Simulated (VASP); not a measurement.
# N in VASP: single point with LDA

Aim: the single point of N with LDA.

All numbers are computed with VASP 6.6.1; they aren't measurements. Logs are shortened: lines on timing, memory, paths and dates and some standing lists are left out, and cuts for length are marked.

## 1. The cell of the first run

The cell holds a molecule in a box, 1 atom: a = 10.000 Å, b = 10.300 Å, c = 10.600 Å, α = 90.00°, β = 90.00°, γ = 90.00°.

## 2. Single point, LDA, collinear spin, ferromagnetic start

The input, INCAR:

```
PREC = Accurate
ENCUT = 520
EDIFF = 1E-6
ISMEAR = 0
SIGMA = 0.005
LREAL = False
LASPH = True
NELM = 200
ALGO = Normal
ISIF = 2
LWAVE = False
LCHARG = True
ISPIN = 2
MAGMOM = 3
LORBIT = 11
LELF = True
LVHAR = True
NBANDS = 12
GGA_COMPAT = False
NELMDL = -8
```

The input, KPOINTS:

```
regular mesh
0
Gamma
  1 1 1
```

The input, POSCAR:

```
N
1.0
   10.0000000000      0.0000000000      0.0000000000
    0.0000000000     10.3000000000      0.0000000000
    0.0000000000      0.0000000000     10.6000000000
N
1
Direct
    0.5000000000      0.4854368932      0.4716981132
```

Potentials or basis: VASP PAW LDA potentials, release 64 (N).

Launch:

```console
> cat potpaw_LDA.64/N/POTCAR > POTCAR
> mpirun -np 1 vasp_gam > vasp.out
```

OUTCAR:

```text
PREC = Accurate
   ENCUT = 520
   EDIFF = 1E-6
   ISMEAR = 0
   LREAL = False
   LASPH = True
   NELM = 200
   ISIF = 2
   ISPIN = 2
   LORBIT = 11
   NELMDL = -8

 ion  position               nearest neighbor table
   1  0.500  0.485  0.472-

  LATTYP: Found a simple orthorhombic cell.
 ALAT       =    10.0000000000
 B/A-ratio  =     1.0300000000
 C/A-ratio  =     1.0600000000

  Lattice vectors:

 A1 = (  10.0000000000,   0.0000000000,   0.0000000000)
 A2 = (   0.0000000000,  10.3000000000,   0.0000000000)
 A3 = (   0.0000000000,   0.0000000000,  10.6000000000)

Analysis of symmetry for initial positions (statically):
=====================================================================
 Subroutine PRICEL returns:
 Original cell was already a primitive cell.

 Routine SETGRP: Setting up the symmetry group for a
 simple orthorhombic supercell.

 Subroutine GETGRP returns: Found  8 space group operations
 (whereof  2 operations were pure point group operations)
 out of a pool of  8 trial point group operations.

The static configuration has the point symmetry C_1h.
 The point group associated with its full space group is D_2h.

Analysis of symmetry for dynamics (positions and initial velocities):
=====================================================================
 Subroutine PRICEL returns:
 Original cell was already a primitive cell.

 Routine SETGRP: Setting up the symmetry group for a
 simple orthorhombic supercell.

 Subroutine GETGRP returns: Found  8 space group operations
 (whereof  2 operations were pure point group operations)
 out of a pool of  8 trial point group operations.

The dynamic configuration has the point symmetry C_1h.
 The point group associated with its full space group is D_2h.

Analysis of structural, dynamic, and magnetic symmetry:
=====================================================================
 Subroutine PRICEL returns:
 Original cell was already a primitive cell.

 Routine SETGRP: Setting up the symmetry group for a
 simple orthorhombic supercell.

 Subroutine GETGRP returns: Found  8 space group operations
 (whereof  2 operations were pure point group operations)
 out of a pool of  8 trial point group operations.

The overall configuration has the point symmetry C_1h.
 The point group associated with its full space group is D_2h.

 Subroutine INISYM returns: Found  8 space group operations
 (whereof  2 operations are pure point group operations),
 and found     1 'primitive' translations

----------------------------------------------------------------------------------------

                                     Primitive cell

  volume of cell :    1091.8000

  direct lattice vectors                    reciprocal lattice vectors
    10.000000000  0.000000000  0.000000000     0.100000000  0.000000000  0.000000000
     0.000000000 10.300000000  0.000000000     0.000000000  0.097087379  0.000000000
     0.000000000  0.000000000 10.600000000     0.000000000  0.000000000  0.094339623

  length of vectors
    10.000000000 10.300000000 10.600000000     0.100000000  0.097087379  0.094339623

  position of ions in fractional coordinates (direct lattice)
     0.500000000  0.485436893  0.471698113

  ion indices of the primitive-cell ions
   primitive index   ion index
                 1           1

----------------------------------------------------------------------------------------

 KPOINTS: regular mesh

Automatic generation of k-mesh.
 Grid dimensions read from file:
 generate k-points for:    1    1    1

 Generating k-lattice:

  Cartesian coordinates                     Fractional coordinates (reciprocal lattice)
     0.100000000  0.000000000  0.000000000     1.000000000  0.000000000  0.000000000
     0.000000000  0.097087379  0.000000000     0.000000000  1.000000000  0.000000000
     0.000000000  0.000000000  0.094339623     0.000000000  0.000000000  1.000000000

  Length of vectors
     0.100000000  0.097087379  0.094339623

  Shift w.r.t. Gamma in fractional coordinates (k-lattice)
     0.000000000  0.000000000  0.000000000

 Subroutine IBZKPT returns following result:
 ===========================================

 Found      1 irreducible k-points:

 Following reciprocal coordinates:
            Coordinates               Weight
  0.000000  0.000000  0.000000      1.000000
   k-points           NKPTS =      1   k-points in BZ     NKDIM =      1   number of bands    NBANDS=     12
   number of dos      NEDOS =    301   number of ions     NIONS =      1
   total plane-waves  NPLWV = 512000
   dimension x,y,z NGX =    80 NGY =   80 NGZ =   80
   dimension x,y,z NGXF=   160 NGYF=  160 NGZF=  160
   ions per type =               1
   NGX,Y,Z   is equivalent  to a cutoff of  13.30, 12.91, 12.55 a.u.
   NGXF,Y,Z  is equivalent  to a cutoff of  26.60, 25.82, 25.09 a.u.
 SYSTEM =  unknown system
   PREC   = accura    normal or accurate (medium, high low for compatibility)
   ISTART =      0    job   : 0-new  1-cont  2-samecut
   ICHARG =      2    charge: 1-file 2-atom 10-const
   ISPIN  =      2    spin polarized calculation?
   LNONCOLLINEAR =      F non collinear calculations
   LSORBIT =      F    spin-orbit coupling
   LASPH  =      T    aspherical Exc in radial PAW
   ENCUT  =  520.0 eV  38.22 Ry    6.18 a.u.  18.59 19.15 19.71*2*pi/ulx,y,z
   NELM   =    200;   NELMIN=  2; NELMDL= -8     # of ELM steps
   EDIFF  = 0.1E-05   stopping-criterion for ELM
   LREAL  =      F    real-space projection
   EDIFFG = 0.1E-04   stopping-criterion for IOM
   NSW    =      0    number of steps for IOM
   IBRION =     -1    ionic relax: 0-MD 1-quasi-New 2-CG
   NFREE  =      0    steps in history (QN), initial steepest desc. (CG)
   ISIF   =      2    stress and relaxation
   ISYM   =      2    0-nonsym 1-usesym 2-fastsym
   POTIM  = 0.5000    time-step for ionic-motion
   TEBEG  =    0.0;   TEEND  =   0.0 temperature during run
   PSTRESS=    0.0 pullay stress
   NELECT =       5.0000    total number of electrons
   NUPDOWN=      -1.0000    fix difference up-down
   EMIN   =  10.00;   EMAX   =-10.00  energy-range for DOS
   EFERMI =   0.00;   METHOD = LEGACY
   ISMEAR =     0;   SIGMA  =   0.01  broadening in eV -4-tet -1-fermi 0-gaus
   EFERMI_NEDOS =   21; number of points for ismear=-14 and -15
   IALGO  =     38    algorithm
   IMIX   =      4    mixing-type and parameters
     AMIX     =   0.40;   BMIX     =  1.00
     AMIX_MAG =   1.60;   BMIX_MAG =  1.00
  volume/ion in A,a.u.               =    1091.80      7367.83
  Fermi-wavevector in a.u.,A,eV,Ry     =   0.271863  0.513747  1.005601  0.073910
  Thomas-Fermi vector in A             =   1.111806
   LORBIT       =     11    0 simple, 1 ext, 2 COOP (PROOUT), +10 PAW based schemes
   GGA     = CA    functional components
   LHFCALC =     F    Hartree Fock is set to
   AEXX    =    0.0000 exact exchange contribution
   IVDW    =     0    specifies the selected vdW correction
   LEPSILON=     F    determine dielectric tensor
   LRPA    =     F    only Hartree local field effects (RPA)
 spin polarized calculation
 Gauss-broadening in eV      SIGMA  =   0.01
  energy-cutoff  :      520.00
  volume of cell :     1091.80
 maximum number of plane-waves:     14695
 NGX is ok and might be reduce to    80

 number of electron       5.0000000 magnetization       3.0000001

 Free energy of the ion-electron system (eV)
  ---------------------------------------------------
  ext. energy  EPLUGINS =         0.00000000
  ---------------------------------------------------
  free energy    TOTEN  =        -2.88688110 eV

  energy without entropy =       -2.88688110  energy(sigma->0) =       -2.88688110

 E-fermi :  -8.2216     XC(G=0):  -0.4089

 val. band max:       -8.2645643564   @ k =   0.0000   0.0000   0.0000
 cond. band min:      -4.3866193744   @ k =   0.0000   0.0000   0.0000
 fundamental gap:      3.8779449820
 Fermi energy:        -8.2215688104

 spin component 1

 k-point     1 :       0.0000    0.0000    0.0000
  band No.  band energies     occupation
      1     -19.4935      1.00000
      2      -8.2646      1.00000
      3      -8.2646      1.00000
      4      -8.2646      1.00000
      5      -0.2920      0.00000
      6       1.0131      0.00000
      7       1.0838      0.00000
      8       1.1528      0.00000
      9       1.2293      0.00000
     10       1.2972      0.00000
     11       1.3783      0.00000
     12       2.4531      0.00000
 Fermi energy:        -8.2215688104

 spin component 2

 k-point     1 :       0.0000    0.0000    0.0000
  band No.  band energies     occupation
      1     -15.3153      1.00000
      2      -4.3866      0.00000
      3      -4.3866      0.00000
      4      -4.3865      0.00000
      5      -0.1649      0.00000
      6       1.1872      0.00000
      7       1.2151      0.00000
      8       1.2899      0.00000
      9       1.3265      0.00000
     10       1.3728      0.00000
     11       1.4099      0.00000
     12       2.5256      0.00000

------------------------ aborting loop because EDIFF is reached ----------------------------------------

  FORCE on cell =-STRESS in cart. coord.  units (eV):
  Direction    XX          YY          ZZ          XY          YZ          ZX
  --------------------------------------------------------------------------------------
  -------------------------------------------------------------------------------------
  Total       -0.0170894     -0.0163801     -0.0170093      0.0000000     -0.0000000      0.0000000
  in kB       -0.0250781     -0.0240373     -0.0249606      0.0000000     -0.0000000      0.0000000
  external PRESSURE =      -0.0246920 kB  Pullay stress =       0.0000000 kB

 VOLUME and BASIS-vectors are now :
 -----------------------------------------------------------------------------
  energy-cutoff  :      520.00
  volume of cell :     1091.80
      direct lattice vectors                 reciprocal lattice vectors
    10.000000000  0.000000000  0.000000000     0.100000000  0.000000000  0.000000000
     0.000000000 10.300000000  0.000000000     0.000000000  0.097087379  0.000000000
     0.000000000  0.000000000 10.600000000     0.000000000  0.000000000  0.094339623

 POSITION                                       TOTAL-FORCE (eV/Angst)
 -----------------------------------------------------------------------------------
      5.00000      5.00000      5.00000         0.000000      0.000000      0.000000
 -----------------------------------------------------------------------------------
    total drift:                                0.000000      0.000005     -0.000001

  FREE ENERGIE OF THE ION-ELECTRON SYSTEM (eV)
  ---------------------------------------------------
  free  energy   TOTEN  =        -2.8868811048 eV

  energy  without entropy=       -2.8868811048  energy(sigma->0) =       -2.88688110

 total charge

# of ion       s       p       d       tot
------------------------------------------
    1        1.353   1.891   0.000   3.244

 magnetization (x)

# of ion       s       p       d       tot
------------------------------------------
    1        0.035   1.891   0.000   1.926
```

Run time: 2.7 min. Hardware: 1 thread of Intel Xeon 8259CL, shared host; peak memory 0.78 GiB.

What came out:

| Property | Result |
| --- | --- |
| Free energy | -2.8869 eV |
| Gap between the frontier levels | 3.88 eV |
| Net moment | 3.00 μB per cell |
| Site moments | N +1.93 μB |
| Valence electrons inside the program's atomic spheres | N 3.24 |

Levels at points of the mesh, in eV from the valence-band top:
Spin up:
```csv
k point,band 1,band 2,band 3,band 4,band 5,band 6,band 7,band 8,band 9
"(0.00, 0.00, 0.00)",-11.23,0.00,0.00,0.00,7.97,9.28,9.35,9.42,9.49
```
Spin down:
```csv
k point,band 1,band 2,band 3,band 4,band 5
"(0.00, 0.00, 0.00)",-7.05,3.88,3.88,3.88,8.10
```
